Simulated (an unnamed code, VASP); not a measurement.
BaH in VASP and in the unnamed code

```
CELL_PARAMETERS angstrom
3.85109 0.00000 0.00000
-1.92555 3.33514 0.00000
0.00000 0.00000 12.97765
ATOMIC_POSITIONS crystal
Ba 0.00000 0.00000 0.00000
Ba 0.00000 0.00000 0.50000
Ba 0.33333 0.66667 0.75000
Ba 0.66667 0.33333 0.25000
H 0.33333 0.66667 0.12500
H 0.66667 0.33333 0.62500
H 0.33333 0.66667 0.37500
H 0.66667 0.33333 0.87500
```

Change from the starting cell: species swapped into the TiAs type (P6_3/mmc, No. 194).

Alike in both runs: task relaxation of cell and atoms; functional PBE; k mesh 6 × 6 × 2; occupations gaussian, width 0.1 eV; no spin polarisation.

|  | VASP | unnamed code |
| --- | --- | --- |
| version | VASP 6.6.1 | unnamed code |
| potentials or method | VASP PAW PBE potentials, release 64 (Ba_sv, H) | scalar-relativistic, plane waves, PAW |
| plane-wave cutoff (eV) | 600 | 420 |
| valence electrons in the cell | 44 | 44 |

The unnamed code gave:

```
gap on the k mesh at the Fermi level, each at its own relaxed structure (eV)  : none
relaxed volume (Å³/atom)                                                      : 25.17
relaxed length of the cell vector where the two differ most in proportion (Å) : 13.137
```

Which values does VASP return?

gap on the k mesh at the Fermi level, each at its own relaxed structure (eV): none; relaxed volume (Å³/atom): 25.33; relaxed length of the cell vector where the two differ most in proportion (Å): 13.198.

A gap of «none» marks a metal or a gap that the smearing closes.

Spin-orbit coupling is off throughout. Noted on VASP's run: the volume moved by over 15 %.

Time and hardware:

- unnamed code: 22 s of wall time on 1 thread of an AMD EPYC 7B13 (Zen 3), started by `dft run input.yaml --threads 1 --pin off --max-ram 2048MiB --backend cpu --events-out ev --progress --plain --runs-dir out`.

Each run was timed once on a shared host, so it is rough. The unnamed code's time covers its whole relaxation, of 6 steps. The unnamed code was a development build.
